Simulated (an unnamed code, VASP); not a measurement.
## Two plane-wave programs on Ga2O3

INCAR

```
SYSTEM = Ga2O3
PREC = Accurate
ENCUT = 520
EDIFF = 1E-7
ISMEAR = -1
SIGMA = 0.02
LREAL = .False.
LASPH = .True.
NELM = 60
ALGO = Normal
ISIF = 2
LWAVE = .False.
LCHARG = .False.
GGA = PE
NBANDS = 55
```

Contents of KPOINTS:

```
Automatic mesh
0
Gamma
  6 6 6
  0 0 0
```

Contents of POSCAR:

```
Ga2O3
1.0
    2.4424145492      1.4101286974      4.3910311394
   -2.4424145492      1.4101286974      4.3910311394
    0.0000000000     -2.8202573949      4.3910311394
Ga O
4 6
Direct
    0.8553745944      0.8553745944      0.8553745944
    0.3553745944      0.3553745944      0.3553745944
    0.1446254056      0.1446254056      0.1446254056
    0.6446254056      0.6446254056      0.6446254056
    0.4463011537      0.0536988463      0.7500000000
    0.0536988463      0.7500000000      0.4463011537
    0.5536988463      0.9463011537      0.2500000000
    0.2500000000      0.5536988463      0.9463011537
    0.9463011537      0.2500000000      0.5536988463
    0.7500000000      0.4463011537      0.0536988463
```

Input for the unnamed code:

```yaml
crystal:
  lattice:
    - [2.4424145492, 1.4101286974, 4.3910311394]
    - [-2.4424145492, 1.4101286974, 4.3910311394]
    - [0.0, -2.8202573949, 4.3910311394]
  atoms:
    - { symbol: Ga, position: [0.8553745944, 0.8553745944, 0.8553745944] }
    - { symbol: Ga, position: [0.3553745944, 0.3553745944, 0.3553745944] }
    - { symbol: Ga, position: [0.1446254056, 0.1446254056, 0.1446254056] }
    - { symbol: Ga, position: [0.6446254056, 0.6446254056, 0.6446254056] }
    - { symbol: O, position: [0.4463011537, 0.0536988463, 0.75] }
    - { symbol: O, position: [0.0536988463, 0.75, 0.4463011537] }
    - { symbol: O, position: [0.5536988463, 0.9463011537, 0.25] }
    - { symbol: O, position: [0.25, 0.5536988463, 0.9463011537] }
    - { symbol: O, position: [0.9463011537, 0.25, 0.5536988463] }
    - { symbol: O, position: [0.75, 0.4463011537, 0.0536988463] }
kpoints:
  mp_grid: { grid: [6, 6, 6] }
  band_path:
    path:
      - [0.0, 0.0, 0.0]
      - [0.5, 0.5, 0.5]
      - [0.764580087, 0.235419913, 0.5]
      - [0.5, -0.235419913, 0.235419913]
      - [0.5, 0.0, 0.0]
      - [0.3677099565, -0.3677099565, 0.0]
      - [0.6322900435, 0.0, 0.3677099565]
      - [0.5, 0.0, 0.5]
      - [0.0, 0.171875, -0.171875]
    npoints: 1
hamiltonian:
  xc: pbe
scf:
  occupations: { method: fermi_dirac, width: 0.02 }
  n_extra_bands: 6
output:
  forces: true
  stress: true
  eigenvalues: true
```

Change from the starting cell: hydrostatic strain -2.0%.

Alike in both runs: task single point; functional PBE; k mesh 6 × 6 × 6; occupations fermi-dirac, width 0.02 eV; no spin polarisation.

|  | VASP | unnamed code |
| --- | --- | --- |
| version | VASP 6.6.1 | unnamed code |
| potentials or method | VASP PAW PBE potentials, release 64 (Ga_d, O) | plane waves, PAW |
| plane-wave cutoff (eV) | 520 | 420 |
| valence electrons in the cell | 88 | 88 |

|  | VASP | unnamed code | unnamed code less VASP |
| --- | --- | --- | --- |
| gap on the k mesh at the Fermi level (eV) | 3.52 | 3.53 | +0.004 |
| pressure (GPa) | 27.3 | 26.1 | -1.13 |
| traceless stress, the component that is largest in VASP (GPa) | -2.13 | -2.08 | +0.047 |
| rms of the force components (eV/Å) | 0.038 | 0.027 | -0.0106 |

Atom by atom the forces differ by 0.014 eV/Å (rms over components).

Run times:

- unnamed code: 4.2 s of wall time on 2 threads of an AMD EPYC 7R13 (Zen 3), started by `dft run input.yaml --threads 2 --pin off --max-ram 20275MiB --backend cpu --events-out ev --progress --plain --runs-dir out`.

Each time is that of a single run on a shared host, so it is rough. A run may also have computed things that aren't shown. The unnamed code was a development build.
